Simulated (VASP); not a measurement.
# Ba4Zn4F15 (a cell with a defect): single point with PBEsol

System: Ba4Zn4F15 (a cell with a defect).

```
Ba Zn F
1.0
     8.32215    0.00000    0.00000
     2.08054   -7.21219    0.00000
     0.00000    0.00000   -5.79555
Ba Zn F
4 4 15
Direct
  0.42652 0.30765 0.53413
  0.07641 0.69670 0.05933
  0.92553 0.28092 0.51986
  0.57272 0.70379 0.05213
  0.20964 0.15996 0.98273
  0.28857 0.84879 0.53792
  0.70572 0.17409 0.98990
  0.79169 0.82646 0.51099
  0.14870 0.37682 0.77382
  0.34513 0.61595 0.32300
  0.16753 0.33552 0.25324
  0.33086 0.65507 0.78782
  0.96096 0.14687 0.97262
  0.26428 0.94677 0.18713
  0.46125 0.15651 0.96870
  0.03087 0.86517 0.49307
  0.65583 0.40479 0.79004
  0.84995 0.59995 0.31373
  0.66148 0.34473 0.25728
  0.83635 0.67419 0.79035
  0.72702 0.07132 0.65915
  0.76159 0.94270 0.17455
  0.53889 0.84732 0.50296
```

```json
{
  "Program": "VASP 6.6.1",
  "Task": "single point",
  "Functional": "PBEsol",
  "Potentials or basis": "VASP PAW PBE potentials, release 64 (Ba_sv, Zn, F)",
  "Cutoff": "520 eV",
  "k mesh": "2 × 2 × 3",
  "Occupations": "methfessel-paxton, width 0.15 eV",
  "Spin": "no spin polarisation",
  "Dipole correction": "no",
  "Further INCAR settings": "ALGO = Normal; EDIFF = 1e-06; NBANDS = 114"
}
```

* Pressure: 1.6 GPa
* Largest force: 0.112 eV/Å
* Band gap on the k mesh: zero (an odd number of electrons rules out a gap without spin polarisation)

Forces on the atoms (eV/Å):
```
Ba  -0.025  0.109  0.001
Ba   0.008 -0.042  0.008
Ba   0.028  0.085  0.003
Ba  -0.010 -0.064 -0.001
Zn  -0.001  0.022  0.040
Zn  -0.005 -0.043  0.002
Zn   0.000  0.009  0.007
Zn   0.002 -0.010  0.019
F   -0.004 -0.070 -0.031
F    0.011 -0.041 -0.011
F    0.004 -0.030  0.025
F    0.012  0.035  0.061
F    0.008  0.022 -0.029
F   -0.001  0.026 -0.049
F   -0.008  0.022 -0.039
F    0.021 -0.015 -0.027
F    0.012 -0.023  0.003
F   -0.010  0.011  0.001
F   -0.001 -0.049  0.040
F   -0.017  0.051  0.047
F   -0.012  0.010 -0.015
F    0.005  0.006 -0.029
F   -0.015 -0.022 -0.026
```

Stress tensor (GPa, compression positive):
```
 2.71 -0.03  0.02
-0.03  0.81 -0.94
 0.02 -0.94  1.19
```

Levels at points of the mesh, in eV from the Fermi level:
| k point | band 93 | band 94 | band 95 | band 96 | band 97 | band 98 | band 99 | band 100 | band 101 | band 102 |
| --- | --- | --- | --- | --- | --- | --- | --- | --- | --- | --- |
| (0.00, 0.00, 0.00) | -4.11 | -3.94 | -3.54 | -3.50 | -0.56 | 2.30 | 3.03 | 3.56 | 3.88 | 4.03 |
| (0.50, 0.00, 0.00) | -4.14 | -4.09 | -3.93 | -3.51 | -0.32 | 2.02 | 3.04 | 3.47 | 3.84 | 4.16 |
| (0.00, 0.50, 0.00) | -4.10 | -3.96 | -3.59 | -3.51 | -0.28 | 2.45 | 2.76 | 3.58 | 3.74 | 4.03 |
| (0.50, 0.50, 0.00) | -4.13 | -4.09 | -3.97 | -3.57 | -0.22 | 2.38 | 2.87 | 3.32 | 3.83 | 4.11 |

Wall time 8.1 min on 1 thread of Intel Xeon 8481C, with other jobs on the host, peak memory 0.58 GiB.

Caveat: the k points lie up to 0.44 Å⁻¹ apart, too coarse for converged energies and pressures of a metal; the PAW data sets were made with another functional, which shifts forces and pressure a little; spin-orbit coupling is left out, which moves the levels of the heavy elements; an odd number of electrons without spin polarisation forces a metal; a magnetic or distorted state may lie lower.
